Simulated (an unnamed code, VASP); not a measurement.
**GdN: VASP beside the unnamed code**

```xyz
2
Lattice="-0.0249 2.4928 2.4928 2.4679 0.0000 2.4679 2.4928 2.4928 -0.0249" Properties=species:S:1:pos:R:3 pbc="T T T"
Gd    2.4679    2.4928    2.4679
N     0.0000    0.0000    0.0000
```

Change from the starting cell: strain e5 = -0.02, atoms carried along.

Alike in both runs: task single point; functional PBE; k mesh 12 × 12 × 12; occupations gaussian, width 0.05 eV; collinear spin.

|  | VASP | unnamed code |
| --- | --- | --- |
| version | VASP 6.6.1 | unnamed code |
| potentials or method | VASP PAW PBE potentials, release 64 (Gd, N) | scalar-relativistic, plane waves, PAW |
| plane-wave cutoff (eV) | 520 | 420 |
| valence electrons in the cell | 23 | 23 |

VASP gave:

| Quantity | Value |
| --- | --- |
| gap on the k mesh at the Fermi level (eV) | none |
| pressure (GPa) | 0.0 |
| traceless stress, the component that is largest in VASP (GPa) | 2.12 |
| net moment per atom (μB) | 3.50 |
| size of the moment on the site where the two differ most (μB) | 6.80 |

Problem. What did the unnamed code give for the same quantities?

Solution. gap on the k mesh at the Fermi level (eV): none; pressure (GPa): -0.1; traceless stress, the component that is largest in VASP (GPa): 2.11; net moment per atom (μB): 3.50; size of the moment on the site where the two differ most (μB): 6.86.

Site moments also hang on the region over which each program counts them. A gap of «none» marks a metal or a gap that the smearing closes. With one functional, cell and mesh, what is left measures potentials, basis and numerics.

Neither program's run includes spin-orbit coupling.

Cost of the runs:

|  | VASP | unnamed code |
| --- | --- | --- |
| wall time | not given | 28 s |
| run on | 1 core | 2 threads |
| processor | Intel Xeon 6975P-C (Granite Rapids) | Intel Xeon Platinum 8259CL (Skylake/Cascade Lake) |
| launch command | `mpirun -np 1 vasp_std > vasp.out` | `dft run input.yaml --threads 2 --pin off --max-ram 3072MiB --backend cpu --events-out ev --progress --plain --runs-dir out` |

Each time is that of a single run on a host shared with other jobs, which can slow it. A time includes anything else that the run computed. The unnamed code was a development build. These times show the scale of the cost.
